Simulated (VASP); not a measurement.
# HfSiO4 (P1) in VASP: relaxation of cell and atoms with PBE

Aim: the relaxation of cell and atoms of HfSiO4 with PBE.

All numbers are computed with VASP 6.6.1; they aren't measurements. Logs are shortened: lines on timing, memory, paths and dates and some standing lists are left out, and cuts for length are marked.

### Step 1. The cell of the first run

The typed cell holds 12 atoms: a = 5.853 Å, b = 5.896 Å, c = 9.488 Å, α = 90.47°, β = 90.69°, γ = 120.46°.

### Step 2. Relaxation of cell and atoms, PBE

Input file INCAR:

```
ALGO = Normal
EDIFF = 1E-7
EDIFFG = -0.025
ENCUT = 600
GGA = PE
GGA_COMPAT = False
IBRION = 2
ISIF = 3
ISMEAR = 0
LASPH = True
LCHARG = False
LREAL = False
LWAVE = False
NELM = 120
NELMIN = 4
NSW = 80
PREC = Accurate
SIGMA = 0.1
```

Input file KPOINTS:

```
k-points
0
Gamma
  3 3 2
```

Input file POSCAR:

```
HfSiO4
1.0
    5.8531329973     -0.0363485251     -0.0351899494
   -2.9580452448      5.1006755229     -0.0239602853
   -0.0573349389     -0.0781800752      9.4876483218
Hf Si O
2 2 8
Direct
    0.3017918857      0.6960092779      0.4209068323
    0.6684192738      0.3365921134      0.9484328790
    0.3373028633      0.6853320916      0.0892089009
    0.7671330926      0.3772605095      0.5572914112
    0.2984493982      0.6298720694      0.2363352882
    0.6993803014      0.3245331977      0.7220032260
    0.4408210590      0.9237827322      0.0063588086
    0.4909407047      0.4741020931      0.5035090729
   -0.0038340430      0.4933906048      0.0159724416
    0.5331246377      0.0082676722      0.4988002013
    0.4550446802      0.5347461396      0.0140878898
    1.0114261464      0.5161114987      0.4870930482
```

Potentials or basis: VASP PAW PBE potentials, release 64 (Hf_pv, Si, O).

Launch:

```bash
> cat potpaw_PBE.64/Hf_pv/POTCAR potpaw_PBE.64/Si/POTCAR potpaw_PBE.64/O/POTCAR > POTCAR
> mpirun -np 1 vasp_std > vasp.out
```

OUTCAR:

```text
EDIFF = 1E-7
   EDIFFG = -0.025
   ENCUT = 600
   GGA = PE
   IBRION = 2
   ISIF = 3
   ISMEAR = 0
   LASPH = True
   LREAL = False
   NELM = 120
   NELMIN = 4
   NSW = 80
   PREC = Accurate

 ion  position               nearest neighbor table
   1  0.302  0.696  0.421-  12 1.62  10 1.79   5 1.79   8 2.24   4 3.03   3 3.16
   2  0.668  0.337  0.948-   9 1.76   6 2.16   7 2.18  11 2.19
   3  0.337  0.685  0.089-   5 1.43   7 1.46  11 1.55   9 1.85   1 3.16
   4  0.767  0.377  0.557-  12 1.42   6 1.61  10 1.96   8 2.03   1 3.03
   5  0.298  0.630  0.236-   3 1.43   1 1.79
   6  0.699  0.325  0.722-   4 1.61   2 2.16
   7  0.441  0.924  0.006-   3 1.46   2 2.18
   8  0.491  0.474  0.504-   4 2.03   1 2.24
   9  0.996  0.493  0.016-   2 1.76   3 1.85
  10  0.533  0.008  0.499-   1 1.79   4 1.96
  11  0.455  0.535  0.014-   3 1.55   2 2.19
  12  0.011  0.516  0.487-   4 1.42   1 1.62

  LATTYP: Found a triclinic cell.
 ALAT       =     5.8337329203
 B/A-ratio  =     1.0033629789
 C/A-ratio  =     1.6264275017
 COS(alpha) =     0.0120030225
 COS(beta)  =     0.0202906860
 COS(gamma) =     0.4909183311

  Lattice vectors:

 A1 = (   2.8950877525,   5.0643269978,  -0.0591502347)
 A2 = (   5.8531329973,  -0.0363485251,  -0.0351899494)
 A3 = (   0.0573349389,   0.0781800752,  -9.4876483218)

Analysis of symmetry for initial positions (statically):
=====================================================================
 Subroutine PRICEL returns:
 Original cell was already a primitive cell.

 Routine SETGRP: Setting up the symmetry group for a
 triclinic supercell.

 Subroutine GETGRP returns: Found  1 space group operations
 (whereof  1 operations were pure point group operations)
 out of a pool of  2 trial point group operations.

The static configuration has the point symmetry C_1 .

Analysis of symmetry for dynamics (positions and initial velocities):
=====================================================================
 Subroutine PRICEL returns:
 Original cell was already a primitive cell.

 Routine SETGRP: Setting up the symmetry group for a
 triclinic supercell.

 Subroutine GETGRP returns: Found  1 space group operations
 (whereof  1 operations were pure point group operations)
 out of a pool of  2 trial point group operations.

The dynamic configuration has the point symmetry C_1 .

 Subroutine INISYM returns: Found  1 space group operations
 (whereof  1 operations are pure point group operations),
 and found     1 'primitive' translations

----------------------------------------------------------------------------------------

                                     Primitive cell

  volume of cell :     282.2035

  direct lattice vectors                    reciprocal lattice vectors
     5.853132997 -0.036348525 -0.035189949     0.171477448  0.099453987  0.001855778
    -2.958045245  5.100675523 -0.023960285     0.001231782  0.196774465  0.001628904
[... 113 lines left out ...]
  Thomas-Fermi vector in A             =   2.192468
   LORBIT       =      0    0 simple, 1 ext, 2 COOP (PROOUT), +10 PAW based schemes
   GGA     = PE    functional components
   LHFCALC =     F    Hartree Fock is set to
   AEXX    =    0.0000 exact exchange contribution
   IVDW    =     0    specifies the selected vdW correction
   LEPSILON=     F    determine dielectric tensor
   LRPA    =     F    only Hartree local field effects (RPA)
 conjugate gradient relaxation of ions
 non-spin polarized calculation
 Gauss-broadening in eV      SIGMA  =   0.10
  energy-cutoff  :      600.00
  volume of cell :      282.20
 maximum number of plane-waves:      9434
   NGX = 23   NGY = 23   NGZ = 37

--------------------------------------- Ionic step        1  -------------------------------------------

 number of electron      76.0000004 magnetization

 Free energy of the ion-electron system (eV)
  ---------------------------------------------------
  ext. energy  EPLUGINS =         0.00000000
  ---------------------------------------------------
  free energy    TOTEN  =       -95.16549603 eV

  energy without entropy =      -95.16549603  energy(sigma->0) =      -95.16549603

------------------------ aborting loop because EDIFF is reached ----------------------------------------

  FORCE on cell =-STRESS in cart. coord.  units (eV):
  Direction    XX          YY          ZZ          XY          YZ          ZX
  --------------------------------------------------------------------------------------
  -------------------------------------------------------------------------------------
  Total       14.8894201     19.1978489     33.9310119     23.6114257    -11.1856339    -17.8168355
  in kB       84.5329282    108.9935253    192.6393225    134.0510875    -63.5051187   -101.1529845
  external PRESSURE =     128.7219254 kB  Pullay stress =       0.0000000 kB
[... 119 lines left out ...]
  FREE ENERGIE OF THE ION-ELECTRON SYSTEM (eV)
  ---------------------------------------------------
  free  energy   TOTEN  =       -95.5355467103 eV

  energy  without entropy=      -95.5178421564  energy(sigma->0) =      -95.52669443

 E-fermi :   0.2696     XC(G=0):  -6.2425

 val. band max:        0.0079076098   @ k =   0.0000   0.0000   0.0000
 cond. band min:       0.5169372911   @ k =   0.0000   0.0000   0.0000
 fundamental gap:      0.5090296813
 Fermi energy:         0.2695904378

 k-point     1 :       0.0000    0.0000    0.0000
  band No.  band energies     occupation
      1     -33.5965      2.00000
      2     -33.4560      2.00000
      3     -33.3785      2.00000
      4     -32.3481      2.00000
      5     -31.9325      2.00000
      6     -31.9056      2.00000
[... 469 lines left out ...]
     44       2.5447      0.00000
     45       2.6120      0.00000

[... ionic steps 4 to 38 ...]

--------------------------------------- Ionic step       39  -------------------------------------------

 number of electron      75.9999994 magnetization

------------------------ aborting loop because EDIFF is reached ----------------------------------------
[... 87 lines left out ...]
--------------------------------------- Ionic step       41  -------------------------------------------

 number of electron      75.9999994 magnetization

 Free energy of the ion-electron system (eV)
  ---------------------------------------------------
  ext. energy  EPLUGINS =         0.00000000
  ---------------------------------------------------
  free energy    TOTEN  =      -107.37385466 eV

  energy without entropy =     -107.37385466  energy(sigma->0) =     -107.37385466

 E-fermi :  -1.8965     XC(G=0):  -6.7165

 val. band max:       -2.3796958921   @ k =  -0.0000  -0.0000   0.5000
 cond. band min:       2.4160937493   @ k =   0.0000   0.0000   0.0000
 fundamental gap:      4.7957896414
 Fermi energy:        -1.8965220721

 k-point     1 :       0.0000    0.0000    0.0000
  band No.  band energies     occupation
      1     -31.1360      2.00000
      2     -31.1341      2.00000
      3     -31.1308      2.00000
      4     -31.1304      2.00000
      5     -31.1299      2.00000
      6     -31.1293      2.00000
[... 508 lines left out ...]
  FREE ENERGIE OF THE ION-ELECTRON SYSTEM (eV)
  ---------------------------------------------------
  free  energy   TOTEN  =      -107.3738546554 eV

  energy  without entropy=     -107.3738546554  energy(sigma->0) =     -107.37385466

 reached required accuracy - stopping structural energy minimisation
```

Wall time 57 min (1 thread of Intel Xeon 6975P-C (Granite Rapids), shared host); peak memory 0.6 GiB.

Results:

```yaml
Free_energy: -107.3739 eV
Relaxed_volume: 23.25 Å³/atom
Relaxed_cell: a = 5.822 Å, b = 5.829 Å, c = 9.492 Å, α = 90.04°, β = 89.96°, γ = 120.02°
Space_group_after_relaxing_to_0.1_Å: P1 (No. 1)
Energy_gained_by_relaxing: 1017.4 meV/atom
Ionic_steps: 41
Pressure_after_relaxing: 0.0 GPa
Largest_force_after_relaxing: 0.023 eV/Å
Band_gap_on_the_k_mesh: 4.80 eV
```

Forces in eV/Å, atoms in the order of the input:
```
Hf   0.001 -0.003  0.007
Hf  -0.006  0.005 -0.001
Si   0.003 -0.005 -0.004
Si   0.000 -0.003  0.008
O   -0.010  0.008 -0.007
O   -0.008  0.006  0.005
O    0.010  0.003  0.000
O    0.020  0.012 -0.002
O   -0.006  0.001 -0.012
O   -0.012 -0.001  0.003
O    0.015 -0.006  0.002
O   -0.008 -0.016  0.001
```

Step by step:
```tsv
step	energy change (eV)	largest force (eV/Å)	pressure (GPa)	volume (Å³)
1	0.0000	19.1401	12.87	282.20
3	-0.3701	10.0636	-5.33	341.78
5	-7.5986	12.1256	-5.06	304.72
7	-1.9842	23.1532	7.41	296.21
9	-10.8868	6.2449	5.42	267.24
11	-11.7831	2.7980	1.96	273.14
13	-12.0222	0.9508	0.49	276.45
15	-12.1122	0.6307	0.04	278.06
17	-12.1422	0.3772	-0.12	278.71
19	-12.1610	0.3004	0.03	278.50
21	-12.1893	0.2624	0.17	278.33
23	-12.1963	0.1226	-0.03	278.87
25	-12.1990	0.1156	-0.05	278.92
27	-12.2019	0.1455	0.02	278.78
29	-12.2060	0.0550	0.03	278.75
31	-12.2066	0.0616	-0.02	278.89
33	-12.2072	0.0778	-0.06	279.02
35	-12.2078	0.0360	0.00	278.88
37	-12.2080	0.0348	0.02	278.84
39	-12.2081	0.0389	0.01	278.86
41	-12.2084	0.0229	-0.01	278.94
```

Final structure:
```
Hf Si O
1.0
     5.82224   -0.00526    0.00220
    -2.91139    5.04986   -0.00335
     0.00285    0.00083    9.49239
Hf Si O
2 2 8
Cartesian
  0.0580 3.4009 4.1557
  2.8574 1.6461 8.9031
  -0.0570 3.3312 0.5920
  2.9695 1.7142 5.3378
  0.0406 3.3506 2.2214
  2.9552 1.6634 6.9698
  -0.1150 4.8628 0.0298
  1.5998 2.4249 4.8034
  -1.4072 2.5347 0.1366
  3.0601 0.1939 4.7485
  1.2565 2.5761 9.4711
  4.2628 2.5734 4.8319
```

Caveat: spin-orbit coupling is left out, which moves the levels of the heavy elements.
